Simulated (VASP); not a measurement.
# KI (Fm-3m) in VASP: further runs

KI is run at these levels: PBEsol; tasks: elastic constants.

All numbers are computed with VASP 6.6.1; they aren't measurements. Logs are shortened: lines on timing, memory, paths and dates and some standing lists are left out, and cuts for length are marked.

### Step 1. The cell of the first run

The structure is cubic, space group Fm-3m (No. 225). The conventional cell has a = 6.076 Å, b = 6.076 Å, c = 6.076 Å, α = 90.00°, β = 90.00°, γ = 90.00°. K (site symmetry m-3m) has 6 I at 3.04 Å within 4.0 Å. I (site symmetry m-3m) has 6 K at 3.04 Å within 4.0 Å.

### Step 2. Elastic constants, PBEsol

File INCAR:

```
SYSTEM = KI
  PREC = Accurate
  ENCUT = 600
  EDIFF = 1E-8
  ISMEAR = 0
  SIGMA = 0.01
  LREAL = .FALSE.
  LASPH = .TRUE.
  NELM = 100
  ALGO = Normal
  ISIF = 3
  LWAVE = .FALSE.
  LCHARG = .FALSE.
  GGA = PS
  NBANDS = 15
  IBRION = 6
  NFREE = 2
  POTIM = 0.015
  NSW = 1
```

File KPOINTS:

```
regular mesh
0
G
  6 6 6
  0 0 0
```

File POSCAR:

```
KI
1.0
    0.0000000000      3.0380568200      3.0380568200
    3.0380568200      0.0000000000      3.0380568200
    3.0380568200      3.0380568200      0.0000000000
K I
1 1
Direct
    0.0000000000      0.0000000000      0.0000000000
    0.5000000000      0.5000000000      0.5000000000
```

Potentials or basis: VASP PAW PBE potentials, release 64 (K_sv, I).

Started as:

```
> cat potpaw_PBE.64/K_sv/POTCAR potpaw_PBE.64/I/POTCAR > POTCAR
> mpirun -np 1 vasp_std > vasp.out
```

OUTCAR:

```text
SYSTEM = KI
   PREC = Accurate
   ENCUT = 600
   EDIFF = 1E-8
   ISMEAR = 0
   LREAL = .FALSE.
   LASPH = .TRUE.
   NELM = 100
   ISIF = 3
   GGA = PS
   IBRION = 6
   NFREE = 2
   POTIM = 0.015
   NSW = 1

 ion  position               nearest neighbor table
   1  0.000  0.000  0.000-   2 3.04   2 3.04   2 3.04   2 3.04   2 3.04   2 3.04
   2  0.500  0.500  0.500-   1 3.04   1 3.04   1 3.04   1 3.04   1 3.04   1 3.04

  LATTYP: Found a face centered cubic cell.
 ALAT       =     6.0761136400

  Lattice vectors:

 A1 = (   0.0000000000,   3.0380568200,   3.0380568200)
 A2 = (   3.0380568200,   0.0000000000,   3.0380568200)
 A3 = (   3.0380568200,   3.0380568200,   0.0000000000)

Analysis of symmetry for initial positions (statically):
=====================================================================
 Subroutine PRICEL returns:
 Original cell was already a primitive cell.

 Routine SETGRP: Setting up the symmetry group for a
 face centered cubic supercell.

 Subroutine GETGRP returns: Found 48 space group operations
 (whereof 48 operations were pure point group operations)
 out of a pool of 48 trial point group operations.

The static configuration has the point symmetry O_h .

Analysis of symmetry for dynamics (positions and initial velocities):
=====================================================================
 Subroutine PRICEL returns:
 Original cell was already a primitive cell.

 Routine SETGRP: Setting up the symmetry group for a
 face centered cubic supercell.

 Subroutine GETGRP returns: Found 48 space group operations
 (whereof 48 operations were pure point group operations)
 out of a pool of 48 trial point group operations.

The dynamic configuration has the point symmetry O_h .

 Subroutine INISYM returns: Found 48 space group operations
 (whereof 48 operations are pure point group operations),
 and found     1 'primitive' translations

----------------------------------------------------------------------------------------

                                     Primitive cell

  volume of cell :      56.0812

  direct lattice vectors                    reciprocal lattice vectors
     0.000000000  3.038056820  3.038056820    -0.164578884  0.164578884  0.164578884
     3.038056820  0.000000000  3.038056820     0.164578884 -0.164578884  0.164578884
     3.038056820  3.038056820  0.000000000     0.164578884  0.164578884 -0.164578884

  length of vectors
     4.296461158  4.296461158  4.296461158     0.285058988  0.285058988  0.285058988

  position of ions in fractional coordinates (direct lattice)
     0.000000000  0.000000000  0.000000000
     0.500000000  0.500000000  0.500000000

  ion indices of the primitive-cell ions
   primitive index   ion index
                 1           1
                 2           2

----------------------------------------------------------------------------------------

 KPOINTS: regular mesh

Automatic generation of k-mesh.
 Grid dimensions read from file:
 generate k-points for:    6    6    6

 Generating k-lattice:

  Cartesian coordinates                     Fractional coordinates (reciprocal lattice)
    -0.027429814  0.027429814  0.027429814     0.166666667  0.000000000  0.000000000
     0.027429814 -0.027429814  0.027429814     0.000000000  0.166666667  0.000000000
     0.027429814  0.027429814 -0.027429814     0.000000000  0.000000000  0.166666667

  Length of vectors
     0.047509831  0.047509831  0.047509831

  Shift w.r.t. Gamma in fractional coordinates (k-lattice)
     0.000000000  0.000000000  0.000000000

 Subroutine IBZKPT returns following result:
 ===========================================

 Found     16 irreducible k-points:

 Following reciprocal coordinates:
            Coordinates               Weight
  0.000000  0.000000  0.000000      1.000000
  0.166667  0.000000  0.000000      8.000000
  0.333333  0.000000  0.000000      8.000000
  0.500000  0.000000  0.000000      4.000000
[... 51 lines left out ...]
  volume/ion in A,a.u.               =      28.04       189.23
  Fermi-wavevector in a.u.,A,eV,Ry     =   1.077727  2.036610 15.803118  1.161496
  Thomas-Fermi vector in A             =   2.213647
   LORBIT       =      0    0 simple, 1 ext, 2 COOP (PROOUT), +10 PAW based schemes
   GGA     = PS    functional components
   LHFCALC =     F    Hartree Fock is set to
   AEXX    =    0.0000 exact exchange contribution
   IVDW    =     0    specifies the selected vdW correction
   LEPSILON=     F    determine dielectric tensor
   LRPA    =     F    only Hartree local field effects (RPA)
 finite differences with symmetry
 non-spin polarized calculation
 Gauss-broadening in eV      SIGMA  =   0.01
  energy-cutoff  :      600.00
  volume of cell :       56.08
 maximum number of plane-waves:      1895
 NGX is ok and might be reduce to    36
   NGX = 17   NGY = 17   NGZ = 17

--------------------------------------- Ionic step        1  -------------------------------------------

 number of electron      15.9999999 magnetization

 Free energy of the ion-electron system (eV)
  ---------------------------------------------------
  ext. energy  EPLUGINS =         0.00000000
  ---------------------------------------------------
  free energy    TOTEN  =        -4.87123587 eV

  energy without entropy =       -4.87123587  energy(sigma->0) =       -4.87123587

------------------------ aborting loop because EDIFF is reached ----------------------------------------

  FORCE on cell =-STRESS in cart. coord.  units (eV):
  Direction    XX          YY          ZZ          XY          YZ          ZX
  --------------------------------------------------------------------------------------
  -------------------------------------------------------------------------------------
  Total        5.3387127      5.3387127      5.3387127      0.0000000      0.0000000      0.0000000
  in kB      152.5209364    152.5209364    152.5209364      0.0000000      0.0000000      0.0000000
  external PRESSURE =     152.5209364 kB  Pullay stress =       0.0000000 kB
[... 89 lines left out ...]
  FREE ENERGIE OF THE ION-ELECTRON SYSTEM (eV)
  ---------------------------------------------------
  free  energy   TOTEN  =        -4.7835300477 eV

  energy  without entropy=       -4.7835300477  energy(sigma->0) =       -4.78353005

[... ionic steps 4 to 14 ...]

--------------------------------------- Ionic step       15  -------------------------------------------

 number of electron      15.9999999 magnetization

------------------------ aborting loop because EDIFF is reached ----------------------------------------
[... 67 lines left out ...]
--------------------------------------- Ionic step       17  -------------------------------------------

 number of electron      15.9999999 magnetization

 Free energy of the ion-electron system (eV)
  ---------------------------------------------------
  ext. energy  EPLUGINS =         0.00000000
  ---------------------------------------------------
  free energy    TOTEN  =        -4.87063377 eV

  energy without entropy =       -4.87063377  energy(sigma->0) =       -4.87063377

 E-fermi :   2.8068     XC(G=0):  -9.3154

 val. band max:        2.7326855009   @ k =   0.0000   0.0000   0.0000
 cond. band min:       6.1955579369   @ k =   0.0000   0.5000   0.5000
 fundamental gap:      3.4628724361
 Fermi energy:         2.8068245271

 k-point     1 :       0.0000    0.0000    0.0000
  band No.  band energies     occupation
      1     -25.2725      2.00000
      2      -8.9297      2.00000
      3      -8.9161      2.00000
      4      -8.9161      2.00000
      5      -8.8950      2.00000
      6       2.7325      2.00000
      7       2.7325      2.00000
      8       2.7327      2.00000
      9       7.9394      0.00000
     10       8.4499      0.00000
     11       8.4501      0.00000
     12       8.4501      0.00000
     13       9.5870      0.00000
     14       9.5877      0.00000
[... 401 lines left out ...]
      2      -9.7443      2.00000
      3      -9.1430      2.00000
      4      -8.9652      2.00000
      5      -7.6241      2.00000
      6       0.7312      2.00000
      7       1.2532      2.00000
      8       1.7742      2.00000
      9       8.2840      0.00000
     10      10.3222      0.00000
     11      10.8877      0.00000
     12      11.3100      0.00000
     13      12.3863      0.00000
     14      12.4479      0.00000
     15      14.4604      0.00000

 [... further k-points ...]

------------------------ aborting loop because EDIFF is reached ----------------------------------------

  FORCE on cell =-STRESS in cart. coord.  units (eV):
  Direction    XX          YY          ZZ          XY          YZ          ZX
  --------------------------------------------------------------------------------------
  -------------------------------------------------------------------------------------
  Total        5.3442542      5.3371934      5.3371934      0.0000000     -0.0000000      0.0000000
  in kB      152.6792499    152.4775306    152.4775306      0.0000000     -0.0000000      0.0000000
  external PRESSURE =     152.5447704 kB  Pullay stress =       0.0000000 kB
[... 17 lines left out ...]
  FREE ENERGIE OF THE ION-ELECTRON SYSTEM (eV)
  ---------------------------------------------------
  free  energy   TOTEN  =        -4.8706337684 eV

  energy  without entropy=       -4.8706337684  energy(sigma->0) =       -4.87063377

 INTERNAL STRAIN TENSORS FROM STRAINED CELLS
 ============================================

 INTERNAL STRAIN TENSOR FOR ION    1 for displacements in x,y,z  (eV/Angst):
          X           Y           Z          XY          YZ          ZX
  --------------------------------------------------------------------------------
  x     0.00000    -0.00000     0.00000     0.00000     0.00000     0.00000
  y     0.00000     0.00000    -0.00000    -0.00000     0.00000    -0.00000
  z    -0.00000     0.00000     0.00000     0.00000    -0.00000     0.00000

 INTERNAL STRAIN TENSORS FROM DISPLACED ATOMS
 ============================================

 INTERNAL STRAIN TENSOR FOR ION    1 for displacements in x,y,z  (eV/Angst):
          X           Y           Z          XY          YZ          ZX
  --------------------------------------------------------------------------------
  x     0.00000     0.00000     0.00000     0.00000     0.00000     0.00000
  y     0.00000     0.00000     0.00000     0.00000     0.00000     0.00000
  z     0.00000     0.00000     0.00000     0.00000     0.00000     0.00000

 INTERNAL STRAIN TENSOR FOR ION    2 for displacements in x,y,z  (eV/Angst):
          X           Y           Z          XY          YZ          ZX
  --------------------------------------------------------------------------------
  x     0.00000     0.00000     0.00000     0.00000     0.00000     0.00000
  y     0.00000     0.00000     0.00000     0.00000     0.00000     0.00000
  z     0.00000     0.00000     0.00000     0.00000     0.00000     0.00000

 Eigenvectors and eigenvalues of the dynamical matrix
 ----------------------------------------------------

   1 f  =    6.617614 THz    41.579696 2PiTHz  220.739848 cm-1    27.368241 meV
             X         Y         Z           dx          dy          dz
      0.000000  0.000000  0.000000    -0.000000   -0.874379    0.000000
      3.038057  3.038057  3.038057     0.000000    0.485244    0.000000
[... 21 lines left out ...]
   6 f/i=    0.000511 THz     0.003213 2PiTHz    0.017056 cm-1     0.002115 meV
             X         Y         Z           dx          dy          dz
      0.000000  0.000000  0.000000    -0.388004    0.291401    0.000000
      3.038057  3.038057  3.038057    -0.699159    0.525085    0.000000

--------------------------------------------------------------------------------------------------------

 ELASTIC MODULI CONTR FROM IONIC RELAXATION (kBar)
 Direction    XX          YY          ZZ          XY          YZ          ZX
 --------------------------------------------------------------------------------
 XX           0.0000      0.0000      0.0000      0.0000      0.0000      0.0000
 YY           0.0000      0.0000      0.0000      0.0000      0.0000      0.0000
 ZZ           0.0000      0.0000      0.0000      0.0000      0.0000      0.0000
 XY           0.0000      0.0000      0.0000      0.0000      0.0000      0.0000
 YZ           0.0000      0.0000      0.0000      0.0000      0.0000      0.0000
 ZX           0.0000      0.0000      0.0000      0.0000      0.0000      0.0000
 --------------------------------------------------------------------------------

 TOTAL ELASTIC MODULI (kBar)
 Direction    XX          YY          ZZ          XY          YZ          ZX
 --------------------------------------------------------------------------------
 XX        1696.5855     11.1600     11.1600      0.0000     -0.0000     -0.0000
 YY          11.1600   1696.5855     11.1600      0.0000     -0.0000     -0.0000
 ZZ          11.1600     11.1600   1696.5855     -0.0000      0.0000      0.0000
 XY           0.0000      0.0000     -0.0000    -39.2844     -0.0000      0.0000
 YZ          -0.0000     -0.0000      0.0000     -0.0000    -39.2844      0.0000
 ZX          -0.0000     -0.0000      0.0000      0.0000      0.0000    -39.2844
 --------------------------------------------------------------------------------
```

It took 5.3 min on 1 thread of Intel Xeon Platinum 8488C (Sapphire Rapids), shared host; peak memory 0.28 GiB.

What came out:

| Quantity | Value |
| --- | --- |
| Elastic constants C11, C12, C44 | 185, 16, -4 GPa |
| Voigt bulk modulus | 73 GPa |
| Highest phonon frequency at Γ, LO-TO splitting left out | 221 cm⁻¹ |

Phonon frequencies in cm⁻¹ (negative: imaginary):
```csv
q point,frequencies
"(0.000, 0.000, 0.000)",0 0 0 221 221 221
```

Elastic tensor in Voigt notation (GPa, in the Cartesian axes of the cell as first typed):
```
185  16  16   0   0   0
 16 185  16   0   0   0
 16  16 185   0   0   0
  0   0   0  -4   0   0
  0   0   0   0  -4   0
  0   0   0   0   0  -4
```

Clamped-ion elastic tensor (GPa):
```
185  16  16   0   0   0
 16 185  16   0   0   0
 16  16 185   0   0   0
  0   0   0  -4   0   0
  0   0   0   0  -4   0
  0   0   0   0   0  -4
```

Pressure term: the cell is under a pressure of 15.3 GPa, the mean of the first three numbers on the first "in kB" line of OUTCAR. By the convention of its IBRION = 6 tables, VASP leaves the pressure out of the nine constants of the upper-left block (C11, C12, …, C33). The slopes of stress against strain, which give the moduli and decide stability, include it. So 15.3 GPa was added to those nine, and the others, such as C44, are unchanged. That makes C11 185 GPa in place of 170, and the Voigt bulk modulus 73 GPa in place of 57. The table in the OUTCAR excerpt is as VASP printed it.

Caveat: the cell is under stress, which shifts elastic constants; the elastic tensor has a negative eigenvalue, so either the cell is unstable as it stands or the mesh is too thin; the PAW data sets were made with another functional, which shifts forces and pressure a little; spin-orbit coupling is left out, which moves the levels of the heavy elements.

[end of part 1 of 2]
